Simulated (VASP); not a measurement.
# Li in VASP: notebook

Runs on Li. Level: r2SCAN. Tasks: electric field gradients.

All numbers are computed with VASP 6.6.1; they aren't measurements. Logs are shortened: lines on timing, memory, paths and dates and some standing lists are left out, and cuts for length are marked.

### 1 The cell of the first run

Symmetry: P6_3/mmc, No. 194, hexagonal system. Conventional cell: a = 2.956 Å, b = 2.956 Å, c = 5.313 Å, α = 90.00°, β = 90.00°, γ = 120.00°. Within 3.9 Å of Li (site symmetry -6m2) lie 12 Li at 2.96 to 3.16 Å.

This isn't the form of Li at room conditions, which is bcc.

### 2 Electric field gradients, r2SCAN (z stretched by +4 % at fixed volume)

File POSCAR:

```
Li
1.0
    2.9562510947      0.0000000000      0.0000000000
   -1.4781255473      2.5601885480      0.0000000000
    0.0000000000      0.0000000000      5.3126550880
Li
2
Direct
    0.3333333333      0.6666666667      0.2500000000
    0.6666666667      0.3333333333      0.7500000000
```

File INCAR.step1:

```
SYSTEM = Li
PREC = Accurate
ENCUT = 520
ISMEAR = -1
SIGMA = 0.05
LREAL = .False.
LASPH = .True.
NELM = 80
NBANDS = 10
GGA = PE
ALGO = Normal
EDIFF = 1E-4
LWAVE = .True.
LCHARG = .False.
```

File INCAR.step2:

```
SYSTEM = Li
PREC = Accurate
ENCUT = 520
EDIFF = 1E-8
ISMEAR = -1
SIGMA = 0.05
LREAL = .False.
LASPH = .True.
NELM = 80
ALGO = Normal
ISIF = 2
LWAVE = .False.
LCHARG = .False.
METAGGA = R2SCAN
LMIXTAU = .True.
LEFG = .True.
NBANDS = 10
ISTART = 1
```

File KPOINTS:

```
Automatic mesh
0
Gamma
  14 14 7
  0 0 0
```

Potentials or basis: VASP PAW PBE potentials, release 64 (Li_sv).

Command:

```console
$ cat potpaw_PBE.64/Li_sv/POTCAR > POTCAR
$ cp INCAR.step1 INCAR
$ mpirun -np 1 vasp_std > vasp.out
$ cp INCAR.step2 INCAR
$ mpirun -np 1 vasp_std > vasp.out
```

OUTCAR:

```text
SYSTEM = Li
   PREC = Accurate
   ENCUT = 520
   EDIFF = 1E-8
   ISMEAR = -1
   LREAL = .False.
   LASPH = .True.
   NELM = 80
   ISIF = 2
   METAGGA = R2SCAN
   ISTART = 1

 ion  position               nearest neighbor table
   1  0.333  0.667  0.250-
   2  0.667  0.333  0.750-

  LATTYP: Found a hexagonal cell.
 ALAT       =     2.9562510947
 C/A-ratio  =     1.7970919647

  Lattice vectors:

 A1 = (   2.9562510947,   0.0000000000,   0.0000000000)
 A2 = (  -1.4781255473,   2.5601885480,   0.0000000000)
 A3 = (   0.0000000000,   0.0000000000,   5.3126550880)

Analysis of symmetry for initial positions (statically):
=====================================================================
 Subroutine PRICEL returns:
 Original cell was already a primitive cell.

 Routine SETGRP: Setting up the symmetry group for a
 hexagonal supercell.

 Subroutine GETGRP returns: Found 24 space group operations
 (whereof 12 operations were pure point group operations)
 out of a pool of 24 trial point group operations.

The static configuration has the point symmetry D_3d.
 The point group associated with its full space group is D_6h.

Analysis of symmetry for dynamics (positions and initial velocities):
=====================================================================
 Subroutine PRICEL returns:
 Original cell was already a primitive cell.

 Routine SETGRP: Setting up the symmetry group for a
 hexagonal supercell.

 Subroutine GETGRP returns: Found 24 space group operations
 (whereof 12 operations were pure point group operations)
 out of a pool of 24 trial point group operations.

The dynamic configuration has the point symmetry D_3d.
 The point group associated with its full space group is D_6h.

 Subroutine INISYM returns: Found 24 space group operations
 (whereof 12 operations are pure point group operations),
 and found     1 'primitive' translations

----------------------------------------------------------------------------------------

                                     Primitive cell

  volume of cell :      40.2091

  direct lattice vectors                    reciprocal lattice vectors
     2.956251095  0.000000000  0.000000000     0.338266260  0.195298116  0.000000000
    -1.478125547  2.560188548  0.000000000     0.000000000  0.390596232  0.000000000
     0.000000000  0.000000000  5.312655088     0.000000000  0.000000000  0.188229799

  length of vectors
     2.956251095  2.956251095  5.312655088     0.390596232  0.390596232  0.188229799

  position of ions in fractional coordinates (direct lattice)
     0.333333333  0.666666667  0.250000000
     0.666666667  0.333333333  0.750000000

  ion indices of the primitive-cell ions
   primitive index   ion index
                 1           1
                 2           2

----------------------------------------------------------------------------------------

 KPOINTS: Automatic mesh

Automatic generation of k-mesh.
 Grid dimensions read from file:
 generate k-points for:   14   14    7

 Generating k-lattice:

  Cartesian coordinates                     Fractional coordinates (reciprocal lattice)
     0.024161876  0.013949865  0.000000000     0.071428571  0.000000000  0.000000000
     0.000000000  0.027899731  0.000000000     0.000000000  0.071428571  0.000000000
     0.000000000  0.000000000  0.026889971     0.000000000  0.000000000  0.142857143

  Length of vectors
     0.027899731  0.027899731  0.026889971

  Shift w.r.t. Gamma in fractional coordinates (k-lattice)
     0.000000000  0.000000000  0.000000000

 Subroutine IBZKPT returns following result:
 ===========================================

 Found     96 irreducible k-points:

 Following reciprocal coordinates:
            Coordinates               Weight
  0.000000  0.000000  0.000000      1.000000
  0.071429  0.000000  0.000000      6.000000
  0.142857 -0.000000  0.000000      6.000000
  0.214286 -0.000000  0.000000      6.000000
  0.285714  0.000000  0.000000      6.000000
  0.357143  0.000000  0.000000      6.000000
[... 16 lines left out ...]
  0.285714  0.285714  0.000000      6.000000
  0.357143  0.285714  0.000000      6.000000
 [... further k-points ...]
   k-points           NKPTS =     96   k-points in BZ     NKDIM =     96   number of bands    NBANDS=     10
   number of dos      NEDOS =    301   number of ions     NIONS =      2
   total plane-waves  NPLWV =  23040
   dimension x,y,z NGX =    24 NGY =   24 NGZ =   40
   dimension x,y,z NGXF=    48 NGYF=   48 NGZF=   80
   ions per type =               2
   NGX,Y,Z   is equivalent  to a cutoff of  13.50, 13.50, 12.52 a.u.
   NGXF,Y,Z  is equivalent  to a cutoff of  26.99, 26.99, 25.03 a.u.
 SYSTEM =  Li
   PREC   = accura    normal or accurate (medium, high low for compatibility)
   ISTART =      1    job   : 0-new  1-cont  2-samecut
   ICHARG =      0    charge: 1-file 2-atom 10-const
   ISPIN  =      1    spin polarized calculation?
   LNONCOLLINEAR =      F non collinear calculations
   LSORBIT =      F    spin-orbit coupling
   LASPH  =      T    aspherical Exc in radial PAW
   ENCUT  =  520.0 eV  38.22 Ry    6.18 a.u.   5.50  5.50  9.88*2*pi/ulx,y,z
   NELM   =     80;   NELMIN=  2; NELMDL=  0     # of ELM steps
   EDIFF  = 0.1E-07   stopping-criterion for ELM
   LREAL  =      F    real-space projection
   EDIFFG = 0.1E-06   stopping-criterion for IOM
   NSW    =      0    number of steps for IOM
   IBRION =     -1    ionic relax: 0-MD 1-quasi-New 2-CG
   NFREE  =      0    steps in history (QN), initial steepest desc. (CG)
   ISIF   =      2    stress and relaxation
   ISYM   =      2    0-nonsym 1-usesym 2-fastsym
   POTIM  = 0.5000    time-step for ionic-motion
   TEBEG  =    0.0;   TEEND  =   0.0 temperature during run
   PSTRESS=    0.0 pullay stress
   NELECT =       6.0000    total number of electrons
   NUPDOWN=      -1.0000    fix difference up-down
   EMIN   =  10.00;   EMAX   =-10.00  energy-range for DOS
   EFERMI =   0.00;   METHOD = LEGACY
   ISMEAR =    -1;   SIGMA  =   0.05  broadening in eV -4-tet -1-fermi 0-gaus
   EFERMI_NEDOS =   21; number of points for ismear=-14 and -15
   IALGO  =     38    algorithm
   IMIX   =      4    mixing-type and parameters
     AMIX     =   0.40;   BMIX     =  1.00
     AMIX_MAG =   1.60;   BMIX_MAG =  1.00
  volume/ion in A,a.u.               =      20.10       135.67
  Fermi-wavevector in a.u.,A,eV,Ry     =   0.868328  1.640901 10.258696  0.753993
  Thomas-Fermi vector in A             =   1.986990
   LORBIT       =      0    0 simple, 1 ext, 2 COOP (PROOUT), +10 PAW based schemes
   METAGGA = R2SCAN    functional components
   LHFCALC =     F    Hartree Fock is set to
   AEXX    =    0.0000 exact exchange contribution
   IVDW    =     0    specifies the selected vdW correction
   LEPSILON=     F    determine dielectric tensor
   LRPA    =     F    only Hartree local field effects (RPA)
 non-spin polarized calculation
  energy-cutoff  :      520.00
  volume of cell :       40.21
 maximum number of plane-waves:      1112
 NGX is ok and might be reduce to    24

 number of electron       6.0000004 magnetization

 Free energy of the ion-electron system (eV)
  ---------------------------------------------------
  ext. energy  EPLUGINS =         0.00000000
  ---------------------------------------------------
  free energy    TOTEN  =        -4.74784508 eV

  energy without entropy =       -4.74115803  energy(sigma->0) =       -4.74450156

 E-fermi :   0.6537     XC(G=0):  -7.4674

 val. band max:        0.6287758044   @ k =   0.4286   0.0714   0.0000
 cond. band min:       0.6946524509   @ k =   0.2143  -0.0000   0.1429
 fundamental gap:      0.0658766465
 Fermi energy:         0.6537365217

 k-point     1 :       0.0000    0.0000    0.0000
  band No.  band energies     occupation
      1     -47.4129      2.00000
      2     -47.3994      2.00000
      3      -3.2302      2.00000
      4       0.1196      1.99995
      5       3.0485      0.00000
      6      14.6832      0.00000
      7      15.8354      0.00000
      8      15.8363      0.00000
      9      17.1049      0.00000
     10      17.1057      0.00000

 k-point     2 :       0.0714    0.0000    0.0000
  band No.  band energies     occupation
      1     -47.4119      2.00000
      2     -47.3988      2.00000
      3      -3.1358      2.00000
      4       0.2436      1.99945
      5       3.0929      0.00000
      6      14.6025      0.00000
      7      14.7446      0.00000
      8      15.0455      0.00000
      9      16.6993      0.00000
     10      17.4767      0.00000
[... 274 lines left out ...]
 k-point    24 :       0.3571    0.2857    0.0000
  band No.  band energies     occupation
      1     -47.3859      2.00000
      2     -47.3848      2.00000
      3       2.1455      0.00000
      4       3.0894      0.00000
      5       4.0670      0.00000
      6       6.9829      0.00000
      7       7.1749      0.00000
      8       7.8897      0.00000
      9       9.9198      0.00000
     10      11.8678      0.00000

 [... further k-points ...]
[... 5 lines left out ...]
  --------------------------------------------------------------------------------------
  -------------------------------------------------------------------------------------
  Total        0.2473750      0.2473750     -0.3732892      0.0000000      0.0000000      0.0000000
  in kB        9.8569272      9.8569272    -14.8741127      0.0000000      0.0000000      0.0000000
  external PRESSURE =       1.6132472 kB  Pullay stress =       0.0000000 kB

 VOLUME and BASIS-vectors are now :
 -----------------------------------------------------------------------------
  energy-cutoff  :      520.00
  volume of cell :       40.21
      direct lattice vectors                 reciprocal lattice vectors
     2.956251095  0.000000000  0.000000000     0.338266260  0.195298116  0.000000000
    -1.478125547  2.560188548  0.000000000     0.000000000  0.390596232  0.000000000
     0.000000000  0.000000000  5.312655088     0.000000000  0.000000000  0.188229799

 POSITION                                       TOTAL-FORCE (eV/Angst)
 -----------------------------------------------------------------------------------
     -0.00000      1.70679      1.32816        -0.000000      0.000000      0.000000
      1.47813      0.85340      3.98449         0.000000     -0.000000      0.000000
 -----------------------------------------------------------------------------------
    total drift:                                0.000000     -0.000000      0.000000

  FREE ENERGIE OF THE ION-ELECTRON SYSTEM (eV)
  ---------------------------------------------------
  free  energy   TOTEN  =        -4.7478450791 eV

  energy  without entropy=       -4.7411580326  energy(sigma->0) =       -4.74450156

 Electric field gradients (V/A^2)
---------------------------------------------------------------------
 ion       V_xx      V_yy      V_zz      V_xy      V_xz      V_yz
---------------------------------------------------------------------
   1       0.234     0.239    -0.474     0.004    -0.000     0.000
   2       0.234     0.239    -0.474     0.004     0.000    -0.000
---------------------------------------------------------------------

 Electric field gradients after diagonalization (V/A^2)
 (convention: |V_zz| > |V_xx| > |V_yy|)
----------------------------------------------------------------------
 ion       V_xx      V_yy      V_zz     asymmetry (V_yy - V_xx)/ V_zz
----------------------------------------------------------------------
   1       0.242     0.232    -0.474       0.021
   2       0.242     0.232    -0.474       0.021
----------------------------------------------------------------------

           NMR quadrupolar parameters

 Cq : quadrupolar parameter    Cq=e*Q*V_zz/h
 eta: asymmetry parameters     (V_yy - V_xx)/ V_zz
 Q  : nuclear electric quadrupole moment in mb (millibarn)
----------------------------------------------------------------------
 ion       Cq(MHz)       eta       Q (mb)
----------------------------------------------------------------------
   1      -0.001       0.021       1.000
   2      -0.001       0.021       1.000
----------------------------------------------------------------------
```

It took 1.9 min on 1 thread of Intel Xeon 6975P-C (Granite Rapids), shared host; peak memory 0.17 GiB.

What came out:

- Free energy: -4.7478 eV
- Band gap on the k mesh: zero (bands 3 and 4 overlap by 4.69 eV)
- Largest electric field gradient by atom: Li -0.5 V/Å²

Levels at points of the mesh, in eV from the Fermi level:
| k point | band 1 | band 2 | band 3 | band 4 | band 5 | band 6 | band 7 |
| --- | --- | --- | --- | --- | --- | --- | --- |
| (0.00, 0.00, 0.00) | -48.07 | -48.05 | -3.88 | -0.53 | 2.39 | 14.03 | 15.18 |
| (0.50, 0.00, 0.00) | -48.04 | -48.04 | 0.13 | 1.35 | 5.05 | 6.07 | 6.36 |

Electric field gradients, principal values (V/Å²):
| atom | least | middle | greatest (by size) |
| --- | --- | --- | --- |
| 1 Li | 0.232 | 0.242 | -0.474 |
| 2 Li | 0.232 | 0.242 | -0.474 |

Caveat: the cutoff is under 1.25 times the usual one of these potentials, so pressure, stress and relaxed cells hold a basis-set (Pulay) error; without QUAD_EFG the Cq values of the log hold for a quadrupole moment of 1 mb, not for the nuclei; the PAW data sets were made with another functional, which shifts forces and pressure a little.

### 3 Electric field gradients, r2SCAN (0.084853, 0.0] A)

File POSCAR:

```
Li
1.0
    3.0147964037      0.0000000000      0.0000000000
   -1.5073982019      2.6108902729      0.0000000000
    0.0000000000      0.0000000000      5.1083222000
Li
2
Direct
    0.3333333333      0.6666666667      0.2500000000
    0.7110620037      0.3658329757      0.7500000000
```

File INCAR.step1:

```
SYSTEM = Li
PREC = Accurate ; ENCUT = 520
ISMEAR = -1 ; SIGMA = 0.05
LREAL = .FALSE. ; LASPH = .TRUE.
NELM = 100 ; NBANDS = 10
GGA = PE ; ALGO = Normal
EDIFF = 1E-4 ; LWAVE = .TRUE.
LCHARG = .FALSE.
```

File INCAR.step2:

```
SYSTEM = Li
PREC = Accurate ; ENCUT = 520
EDIFF = 1E-8 ; ISMEAR = -1
SIGMA = 0.05 ; LREAL = .FALSE.
LASPH = .TRUE. ; NELM = 100
ALGO = Normal ; ISIF = 2
LWAVE = .FALSE. ; LCHARG = .FALSE.
METAGGA = R2SCAN ; LMIXTAU = .TRUE.
LEFG = .TRUE. ; NBANDS = 10
ISTART = 1
```

File KPOINTS:

```
regular mesh
0
G
  14 14 7
  0 0 0
```

Potentials or basis: VASP PAW PBE potentials, release 64 (Li_sv).

Command:

```console
$ cat potpaw_PBE.64/Li_sv/POTCAR > POTCAR
$ cp INCAR.step1 INCAR
$ mpirun -np 1 vasp_std > vasp.out
$ cp INCAR.step2 INCAR
$ mpirun -np 1 vasp_std > vasp.out
```

OUTCAR:

```text
SYSTEM = Li
   PREC = Accurate
   ENCUT = 520
   EDIFF = 1E-8
   ISMEAR = -1
   LREAL = .FALSE.
   LASPH = .TRUE.
   NELM = 100
   ISIF = 2
   METAGGA = R2SCAN
   ISTART = 1

 ion  position               nearest neighbor table
   1  0.333  0.667  0.250-
   2  0.711  0.366  0.750-

  LATTYP: Found a hexagonal cell.
 ALAT       =     3.0147964037
 C/A-ratio  =     1.6944169741

  Lattice vectors:

[... 525 lines left out ...]

  FREE ENERGIE OF THE ION-ELECTRON SYSTEM (eV)
  ---------------------------------------------------
  free  energy   TOTEN  =        -4.7657031632 eV

  energy  without entropy=       -4.7592872717  energy(sigma->0) =       -4.76249522

 Electric field gradients (V/A^2)
---------------------------------------------------------------------
 ion       V_xx      V_yy      V_zz      V_xy      V_xz      V_yz
---------------------------------------------------------------------
   1       0.102     0.020    -0.122     0.041     0.000    -0.000
   2       0.103     0.014    -0.117     0.038     0.000     0.000
---------------------------------------------------------------------

 Electric field gradients after diagonalization (V/A^2)
 (convention: |V_zz| > |V_xx| > |V_yy|)
----------------------------------------------------------------------
 ion       V_xx      V_yy      V_zz     asymmetry (V_yy - V_xx)/ V_zz
----------------------------------------------------------------------
   1       0.119     0.003    -0.122       0.950
   2       0.117     0.000    -0.117       0.995
----------------------------------------------------------------------

           NMR quadrupolar parameters

 Cq : quadrupolar parameter    Cq=e*Q*V_zz/h
 eta: asymmetry parameters     (V_yy - V_xx)/ V_zz
 Q  : nuclear electric quadrupole moment in mb (millibarn)
----------------------------------------------------------------------
 ion       Cq(MHz)       eta       Q (mb)
----------------------------------------------------------------------
   1      -0.000       0.950       1.000
   2      -0.000       0.995       1.000
----------------------------------------------------------------------
```

OUTCAR.step1:

```text
SYSTEM = Li
   PREC = Accurate
   ENCUT = 520
   ISMEAR = -1
   LREAL = .FALSE.
   LASPH = .TRUE.
[... 535 lines left out ...]
     -0.00000      1.74059      1.27708         0.014975      0.012908     -0.000000
      1.59225      0.95515      3.83124        -0.014975     -0.012908      0.000000
 -----------------------------------------------------------------------------------
    total drift:                               -0.000005     -0.000003     -0.000000

  FREE ENERGIE OF THE ION-ELECTRON SYSTEM (eV)
  ---------------------------------------------------
  free  energy   TOTEN  =        -3.8151099816 eV

  energy  without entropy=       -3.8081149883  energy(sigma->0) =       -3.81161248
```

Run time: 8.6 min. Hardware: 1 thread of Intel Xeon 6975P-C (Granite Rapids), shared host; peak memory 0.25 GiB.

Results:

* Free energy: -4.7657 eV
* Largest force: 0.016 eV/Å
* Band gap on the k mesh: zero (bands 3 and 4 overlap by 4.44 eV)
* Largest electric field gradient by atom: Li -0.12, +0.12 V/Å²

Forces in eV/Å, atoms in the order of the input:
```
Li   0.012  0.011  0.000
Li  -0.012 -0.011  0.000
```

Caveat: the cell differs from its parent crystal (0.084853, 0.0] A); the cutoff is under 1.25 times the usual one of these potentials, so pressure, stress and relaxed cells hold a basis-set (Pulay) error; without QUAD_EFG the Cq values of the log hold for a quadrupole moment of 1 mb, not for the nuclei; the PAW data sets were made with another functional, which shifts forces and pressure a little.

[end of part 1 of 2]

The gap in the log of VASP goes by the Fermi energy; the results here count the filled bands.